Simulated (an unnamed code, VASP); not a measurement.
**CdF2: VASP beside the unnamed code**

```
Cd F
1.0
     0.00000    2.69400    2.69400
     2.69400    0.00000    2.69400
     2.69400    2.69400    0.00000
Cd F
1 2
Direct
  0.00000 0.00000 0.00000
  0.75000 0.75000 0.75000
  0.25000 0.25000 0.25000
```

Alike in both runs: task relaxation of cell and atoms; functional revPBE; dispersion D4; k mesh 7 × 7 × 7; occupations fermi-dirac, width 0.05 eV; non-collinear spin, spin-orbit coupling.

```csv
,VASP,unnamed code
version,VASP 6.6.1,unnamed code
potentials or method,"VASP PAW PBE potentials, release 64 (Cd, F)",unnamed-code PAW
plane-wave cutoff (eV),600,420
valence electrons in the cell,26,34
```

The unnamed code gave:

| Property | Result |
| --- | --- |
| relaxed volume (Å³/atom) | 13.68 |
| relaxed length of the cell vector where the two differ most in proportion (Å) | 3.871 |

Question: Estimate VASP's values.

Answer: Relaxed volume (Å³/atom): 13.74; relaxed length of the cell vector where the two differ most in proportion (Å): 3.878.

VASP's potentials were made for PBE, not for revPBE. VASP's potentials hold 26 valence electrons a cell and the unnamed code's 34, so a difference there can come from the potentials and not from the codes.

Noted on the unnamed code's run: odd divisions of the mesh miss points on the zone boundary, where band edges often lie, so the gap on the mesh can be too wide; the plane-wave basis is chosen anew once the cell has moved, so the energies of steps on either side of that aren't comparable.

Run times:

|  | VASP | unnamed code |
| --- | --- | --- |
| wall time | not given | 16 s |
| run on | 1 core | 2 threads |
| processor | Intel Xeon 6975P-C (Granite Rapids) | Intel Xeon Platinum 8488C (Sapphire Rapids) |
| launch command | `mpirun -np 1 vasp_ncl > vasp.out` | `dft run input.yaml --threads 2 --pin off --max-ram 5632MiB --backend cpu --events-out ev --progress --plain --runs-dir out` |

Each time is that of a single run on a shared host, so it is rough. The unnamed code's time covers its whole relaxation, of 6 steps. The unnamed code was a development build. These times show the scale of the cost.
